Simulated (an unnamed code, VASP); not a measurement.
# Two plane-wave programs on CoO

INCAR

```
PREC     = Accurate       # precision mode
ENCUT    = 520            # plane-wave cutoff, eV
EDIFF    = 1E-6           # SCF threshold, eV
ISMEAR   = -1             # smearing method
SIGMA    = 0.05           # smearing width, eV
LREAL    = F              # projectors in reciprocal space
LASPH    = T              # aspherical terms in the spheres
NELM     = 150            # most SCF steps
ALGO     = Normal         # electronic algorithm
ISIF     = 2              # what is computed and relaxed
LWAVE    = F              # write WAVECAR
LCHARG   = F              # write CHGCAR
ISPIN    = 2              # spin polarisation
MAGMOM   = 1.5 0          # initial moments
LORBIT   = 11             # projections on sites
NUPDOWN  = 1.5            # fixed moment
LMAXMIX  = 4              # l up to which the mixer works
GGA      = PE             # functional
NBANDS   = 18             # bands
```

Contents of KPOINTS:

```
regular mesh
0
Gamma
  10 10 10
```

POSCAR

```
CoO
1.0
   -1.5080000000      1.5080000000      2.1072475377
    1.5080000000     -1.5080000000      2.1072475377
    1.5080000000      1.5080000000     -2.1072475377
Co O
1 1
Direct
    0.0000000000      0.0000000000      0.0000000000
    0.5000000000      0.5000000000      0.0000000000
```

File input.yaml:

```yaml
crystal:
  lattice:
    - [-1.508, 1.508, 2.1072475377]
    - [1.508, -1.508, 2.1072475377]
    - [1.508, 1.508, -2.1072475377]
  atoms:
    - { symbol: Co, position: [0.0, 0.0, 0.0], spin: 1.5 }
    - { symbol: O, position: [0.5, 0.5, 0.0] }
hamiltonian:
  xc: pbe
  pseudopotentials: { kind: paw }
magnetization:
  spin_polarized: true
  initial_magnetization: 1.5
  spin_locking: { lock_magnetization: hard }
kpoints:
  mp_grid: { grid: [10, 10, 10] }
scf:
  occupations: { method: fermi_dirac, width: 0.05 }
  lower_state_search: "off"
output:
  forces: true
  stress: true
  eigenvalues: true
  write_density: true
  write_potential: true
  elf: true
  volumetric_format: npy
```

Alike in both runs: task single point; functional PBE; k mesh 10 × 10 × 10; occupations fermi-dirac, width 0.05 eV; collinear spin; fixed moment 1.5 μB.

```csv
,VASP,unnamed code
version,VASP 6.6.1,unnamed code
potentials or method,"VASP PAW PBE potentials, release 64 (Co, O)",unnamed-code PAW
plane-wave cutoff (eV),520,420
valence electrons in the cell,15,23
```

VASP gave:

| Quantity | Value |
| --- | --- |
| pressure (GPa) | -11.3 |
| traceless stress, the component that is largest in VASP (GPa) | 0.67 |
| net moment per atom (μB) | 0.75 |
| size of the moment on the site where the two differ most (μB) | 1.47 |

Question: Which values does the unnamed code return?

Answer: Pressure (GPa): -10.9; traceless stress, the component that is largest in VASP (GPa): 0.60; net moment per atom (μB): 0.75; size of the moment on the site where the two differ most (μB): 1.40.

Site moments also hang on the region over which each program counts them. VASP's potentials hold 15 valence electrons a cell and the unnamed code's 23, so a difference there can come from the potentials and not from the codes.

Time and hardware:

|  | VASP | unnamed code |
| --- | --- | --- |
| wall time | not given | 4.2 s |
| run on | 1 core | 2 threads |
| processor | Intel Xeon Platinum 8488C (Sapphire Rapids) | Arm Neoverse V1 |
| launch command | `mpirun -np 1 vasp_std > vasp.out` | `dft run input.yaml --threads 2 --pin off --max-ram 5632MiB --backend cpu --events-out ev --progress --plain --runs-dir out` |

Each time is that of a single run on a host shared with other jobs, which can slow it. A run may also have computed things that aren't shown. The unnamed code was a development build.
